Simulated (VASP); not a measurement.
Input of a VASP 6.6.1 run:

POSCAR

```
MgI2
1.0
    4.1400000000      0.0000000000      0.0000000000
   -2.0700000000      3.5853451717      0.0000000000
    0.0000000000      0.0000000000      6.8800000000
Mg I
1 2
Direct
    0.0000000000      0.0000000000      0.0000000000
    0.3333333333      0.6666666667      0.2500000000
    0.6666666667      0.3333333333      0.7500000000
```

File INCAR.step1:

```
SYSTEM = MgI2
ALGO     = Normal         ! electronic algorithm
EDIFF    = 1E-4           ! SCF threshold, eV
ENCUT    = 520            ! plane-wave cutoff, eV
GGA      = PE             ! functional
ISMEAR   = -1             ! smearing method
LASPH    = .TRUE.         ! aspherical terms in the spheres
LCHARG   = .FALSE.        ! write CHGCAR
LREAL    = .FALSE.        ! projectors in reciprocal space
LWAVE    = .TRUE.         ! write WAVECAR
NBANDS   = 15             ! bands
NELM     = 80             ! most SCF steps
PREC     = Accurate       ! precision mode
SIGMA    = 0.03           ! smearing width, eV
```

The input INCAR.step2:

```
SYSTEM = MgI2
ALGO     = Normal         ! electronic algorithm
EDIFF    = 1E-8           ! SCF threshold, eV
ENCUT    = 520            ! plane-wave cutoff, eV
ISIF     = 2              ! what is computed and relaxed
ISMEAR   = -1             ! smearing method
ISTART   = 1            
LASPH    = .TRUE.         ! aspherical terms in the spheres
LCHARG   = .FALSE.        ! write CHGCAR
LEFG     = .TRUE.       
LMIXTAU  = .TRUE.       
LREAL    = .FALSE.        ! projectors in reciprocal space
LWAVE    = .FALSE.        ! write WAVECAR
METAGGA  = R2SCAN         ! meta-GGA
NBANDS   = 15             ! bands
NELM     = 80             ! most SCF steps
PREC     = Accurate       ! precision mode
SIGMA    = 0.03           ! smearing width, eV
```

The input KPOINTS:

```
k-points
0
G
  7 7 4
  0 0 0
```

Potentials or basis: VASP PAW PBE potentials, release 64 (Mg, I).

The run is started by

```console
$ cat potpaw_PBE.64/Mg/POTCAR potpaw_PBE.64/I/POTCAR > POTCAR
$ cp INCAR.step1 INCAR
$ mpirun -np 1 vasp_std > vasp.out
$ cp INCAR.step2 INCAR
$ mpirun -np 1 vasp_std > vasp.out
```

(1) Estimate the pressure.

(2) Estimate the band gap on the k mesh.

(3) Predict the largest force.

## Answers

(1) 0.0 GPa.

(2) 4.09 eV (least direct gap 4.44 eV).

(3) 0.317 eV/Å.

Caveat: without QUAD_EFG the Cq values of the log hold for a quadrupole moment of 1 mb, not for the nuclei; the PAW data sets were made with another functional, which shifts forces and pressure a little; spin-orbit coupling is left out, which moves the levels of the heavy elements.

Cost: the VASP run behind this (3 atoms in its input) took 3.6 min of wall time on one MPI rank of Intel Xeon Platinum 8488C (Sapphire Rapids). The host was shared with other jobs.
